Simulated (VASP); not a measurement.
# PrAl3Mo2 (P6/mmm) in VASP: further runs, part 2 of 2

VASP 6.6.1. The steps go on from the part before.

## Step 4: Single point, PBE, collinear spin

INCAR

```
  PREC = Accurate
  ENCUT = 500
  EDIFF = 1E-6
  ISMEAR = 0
  SIGMA = 0.1
  LREAL = False
  LASPH = True
  NELM = 200
  ALGO = Normal
  ISIF = 2
  LWAVE = False
  LCHARG = False
  ISPIN = 2
  MAGMOM = 0 0 0 0 1 1
  LORBIT = 11
  LMAXMIX = 6
  GGA = PE
  NBANDS = 37
  GGA_COMPAT = False
```

KPOINTS

```
Automatic mesh
0
Gamma
  3 3 4
```

POSCAR

```
PrAl3Mo2
1.0
    5.9147326500      0.0000000000      0.0000000000
   -2.9573663200      5.1223087300      0.0000000000
    0.0000000000      0.0000000000      3.8578615300
Pr Al Mo
1 3 2
Direct
    0.0000000000      0.0000000000      0.0000000000
    0.5000000000      0.5000000000      0.5000000000
    0.5000000000      0.0000000000      0.5000000000
    0.0000000000      0.5000000000      0.5000000000
    0.6666666700      0.3333333300      0.0000000000
    0.3333333300      0.6666666700      0.0000000000
```

Potentials or basis: VASP PAW PBE potentials, release 64 (Pr_3, Al, Mo_sv), 4f in core.

Run with:

```sh
$ cat potpaw_PBE.64/Pr_3/POTCAR potpaw_PBE.64/Al/POTCAR potpaw_PBE.64/Mo_sv/POTCAR > POTCAR
$ mpirun -np 1 vasp_std > vasp.out
```

OUTCAR:

```text
PREC = Accurate
   ENCUT = 500
   EDIFF = 1E-6
   ISMEAR = 0
   LREAL = False
   LASPH = True
   NELM = 200
   ISIF = 2
   ISPIN = 2
   LORBIT = 11
   GGA = PE

 ion  position               nearest neighbor table
   1  0.000  0.000  0.000-   5 3.41   6 3.41   6 3.41   5 3.41   5 3.41   6 3.41   4 3.53   4 3.53
                             4 3.53   4 3.53   3 3.53   3 3.53   3 3.53   3 3.53   2 3.53   2 3.53
   2  0.500  0.500  0.500-   5 2.58   6 2.58   5 2.58   6 2.58   3 2.96   3 2.96   4 2.96   4 2.96
                             1 3.53   1 3.53   1 3.53   1 3.53
   3  0.500  0.000  0.500-   5 2.58   6 2.58   5 2.58   6 2.58   2 2.96   2 2.96   4 2.96   4 2.96
                             1 3.53   1 3.53   1 3.53   1 3.53
   4  0.000  0.500  0.500-   5 2.58   6 2.58   5 2.58   6 2.58   2 2.96   2 2.96   3 2.96   3 2.96
                             1 3.53   1 3.53   1 3.53   1 3.53
   5  0.667  0.333  0.000-   3 2.58   3 2.58   4 2.58   4 2.58   2 2.58   2 2.58   1 3.41   6 3.41
                             6 3.41   1 3.41   1 3.41   6 3.41
   6  0.333  0.667  0.000-   3 2.58   3 2.58   4 2.58   4 2.58   2 2.58   2 2.58   1 3.41   5 3.41
                             5 3.41   1 3.41   1 3.41   5 3.41

  LATTYP: Found a hexagonal cell.
 ALAT       =     5.9147326500
 C/A-ratio  =     0.6522461383

  Lattice vectors:

 A1 = (   5.9147326500,   0.0000000000,   0.0000000000)
 A2 = (  -2.9573663200,   5.1223087300,   0.0000000000)
 A3 = (   0.0000000000,   0.0000000000,   3.8578615300)

Analysis of symmetry for initial positions (statically):
=====================================================================
 Subroutine PRICEL returns:
 Original cell was already a primitive cell.

 Routine SETGRP: Setting up the symmetry group for a
 hexagonal supercell.

 Subroutine GETGRP returns: Found 24 space group operations
 (whereof 24 operations were pure point group operations)
 out of a pool of 24 trial point group operations.

The static configuration has the point symmetry D_6h.

Analysis of symmetry for dynamics (positions and initial velocities):
=====================================================================
 Subroutine PRICEL returns:
 Original cell was already a primitive cell.
[... 181 lines left out ...]
      6     -27.1303      1.00000
[... 340 lines left out ...]
     35      12.2895      0.00000
     36      12.9043      0.00000
 Fermi energy:         7.3276198428

 spin component 2

 k-point     1 :       0.0000    0.0000    0.0000
  band No.  band energies     occupation
      1     -52.9975      1.00000
      2     -52.9867      1.00000
      3     -28.8295      1.00000
      4     -27.2365      1.00000
      5     -27.2208      1.00000
      6     -27.1302      1.00000
[... 340 lines left out ...]
     35      12.2895      0.00000
     36      12.9042      0.00000
 [bands above 36 left out]

------------------------ aborting loop because EDIFF is reached ----------------------------------------

  FORCE on cell =-STRESS in cart. coord.  units (eV):
  Direction    XX          YY          ZZ          XY          YZ          ZX
  --------------------------------------------------------------------------------------
  -------------------------------------------------------------------------------------
  Total       -0.1590169     -0.1590169      3.9804330     -0.0000000      0.0000000      0.0000000
  in kB       -2.1797482     -2.1797482     54.5623912     -0.0000000      0.0000000      0.0000000
  external PRESSURE =      16.7342982 kB  Pullay stress =       0.0000000 kB

 VOLUME and BASIS-vectors are now :
 -----------------------------------------------------------------------------
  energy-cutoff  :      500.00
  volume of cell :      116.88
      direct lattice vectors                 reciprocal lattice vectors
     5.914732650  0.000000000  0.000000000     0.169069349  0.097612234  0.000000000
    -2.957366320  5.122308730  0.000000000     0.000000000  0.195224469  0.000000000
     0.000000000  0.000000000  3.857861530     0.000000000  0.000000000  0.259210962

 POSITION                                       TOTAL-FORCE (eV/Angst)
 -----------------------------------------------------------------------------------
      0.00000      0.00000      0.00000         0.000000      0.000000     -0.000000
      1.47868      2.56115      1.92893        -0.000000      0.000000     -0.000000
      2.95737      0.00000      1.92893         0.000000      0.000000     -0.000000
     -1.47868      2.56115      1.92893         0.000000      0.000000     -0.000000
      2.95737      1.70744      0.00000        -0.000000      0.000000      0.000000
     -0.00000      3.41487      0.00000         0.000000     -0.000000     -0.000000
 -----------------------------------------------------------------------------------
    total drift:                               -0.000000      0.000000     -0.000000

  FREE ENERGIE OF THE ION-ELECTRON SYSTEM (eV)
  ---------------------------------------------------
  free  energy   TOTEN  =       -38.1333113856 eV

  energy  without entropy=      -38.1213106388  energy(sigma->0) =      -38.12731101

 total charge

# of ion       s       p       d       tot
------------------------------------------
    1        2.092   5.775   0.807   8.674
    2        0.438   0.408   0.000   0.846
    3        0.438   0.408   0.000   0.846
    4        0.438   0.408   0.000   0.846
    5        2.294   6.131   4.094  12.519
    6        2.294   6.131   4.094  12.519
--------------------------------------------------
tot          7.996  19.261   8.994  36.250

 magnetization (x)

# of ion       s       p       d       tot
------------------------------------------
    1       -0.000  -0.000  -0.000  -0.000
    2       -0.000  -0.000   0.000  -0.000
    3       -0.000  -0.000   0.000  -0.000
    4       -0.000  -0.000   0.000  -0.000
    5        0.000   0.000   0.000   0.000
    6        0.000   0.000   0.000   0.000
--------------------------------------------------
tot         -0.000  -0.000   0.000   0.000
```

OSZICAR:

```text
N       E                     dE             d eps       ncg     rms          rms(c)
DAV:   1     0.388738527731E+03    0.38874E+03   -0.25171E+04  1420   0.118E+03
DAV:   2    -0.247910174533E+02   -0.41353E+03   -0.39694E+03  1557   0.334E+02
DAV:   3    -0.391833754443E+02   -0.14392E+02   -0.13853E+02  1875   0.562E+01
DAV:   4    -0.396478044058E+02   -0.46443E+00   -0.46220E+00  1883   0.773E+00
DAV:   5    -0.396527619523E+02   -0.49575E-02   -0.49566E-02  1757   0.886E-01    0.188E+01
DAV:   6    -0.385756647023E+02    0.10771E+01   -0.60025E+00  1494   0.122E+01    0.567E+00
DAV:   7    -0.382982402120E+02    0.27742E+00   -0.12490E+00  1628   0.584E+00    0.480E+00
DAV:   8    -0.381432342585E+02    0.15501E+00   -0.39615E-01  1585   0.328E+00    0.148E+00
DAV:   9    -0.381336389937E+02    0.95953E-02   -0.39600E-02  1679   0.850E-01    0.887E-01
DAV:  10    -0.381335478869E+02    0.91107E-04   -0.27948E-03  1739   0.273E-01    0.383E-01
DAV:  11    -0.381332855775E+02    0.26231E-03   -0.12462E-03  1640   0.193E-01    0.129E-01
DAV:  12    -0.381332961864E+02   -0.10609E-04   -0.31829E-04  1738   0.887E-02    0.426E-02
DAV:  13    -0.381333098994E+02   -0.13713E-04   -0.28384E-05  1540   0.309E-02    0.183E-02
DAV:  14    -0.381333113101E+02   -0.14107E-05   -0.68780E-06  1585   0.136E-02    0.780E-03
DAV:  15    -0.381333113856E+02   -0.75463E-07   -0.10123E-06   917   0.579E-03
   1 F= -.38133311E+02 E0= -.38127311E+02  d E =-.120007E-01  mag=    -0.0001
```

stdout:

```text
POSCAR found type information on POSCAR PrAlMo
 POSCAR found :  3 types and       6 ions
 scaLAPACK will be used
 LDA part: xc-table for (Slater+PW92), standard interpolation
 POSCAR, INCAR and KPOINTS ok, starting setup
 FFT: planning ... GRIDC
 FFT: planning ... GRID_SOFT
 FFT: planning ... GRID
 WAVECAR not read
 entering main loop
```

Run time: 65 s. Hardware: 1 thread of Intel Xeon Platinum 8559C (Emerald Rapids), shared host; peak memory 0.3 GiB.

What came out:

| Quantity | Value |
| --- | --- |
| Free energy | -38.1333 eV |
| Pressure | 1.7 GPa |
| Band gap on the k mesh | zero (filled and empty bands overlap) |
| Net moment | 0.00 μB per cell |
| Valence electrons inside the program's atomic spheres | Pr 8.67; Al 0.85; Mo 12.52 |

Stress tensor (GPa, compression positive):
```
-0.22  0.00  0.00
 0.00 -0.22  0.00
 0.00  0.00  5.46
```

Caveat: the k points lie up to 0.41 Å⁻¹ apart; the magnetic or orbital state may not be the lowest; the moments typed at the start vanished in this run; spin-orbit coupling is left out, which moves the levels of the heavy elements; the 4f electrons are frozen in the core, so they carry no moment and show no levels.

## Step 5: Summary

```csv
spin,cell,k mesh,gap on the mesh (eV),pressure (GPa)
off,"a = 5.915, b = 5.915, c = 3.858 Å, angles 90.0, 90.0, 120.0°, 6 atoms",3 × 3 × 4,none,1.7
off,"a = 5.534, b = 5.534, c = 4.339 Å, angles 90.0, 90.0, 120.0°, 6 atoms",6 × 6 × 10,none,0.1
collinear,"a = 5.915, b = 5.915, c = 3.858 Å, angles 90.0, 90.0, 120.0°, 6 atoms",3 × 3 × 4,none,1.7
```

Alike in all rows: task single point; level PBE; potentials or basis VASP PAW PBE potentials, release 64 (Pr_3, Al, Mo_sv), 4f in core; cutoff (eV) 500; smearing gaussian 0.1 eV.

Caveats: some runs use coarse meshes; spin-orbit coupling is left out, which moves the levels of the heavy elements; the 4f electrons are frozen in the core, so they carry no moment and show no levels; the magnetic or orbital state may not be the lowest (at least some runs); the moments typed at the start vanished in this run (at least some runs).

Absolute energies hang on the potentials; compare differences alone.
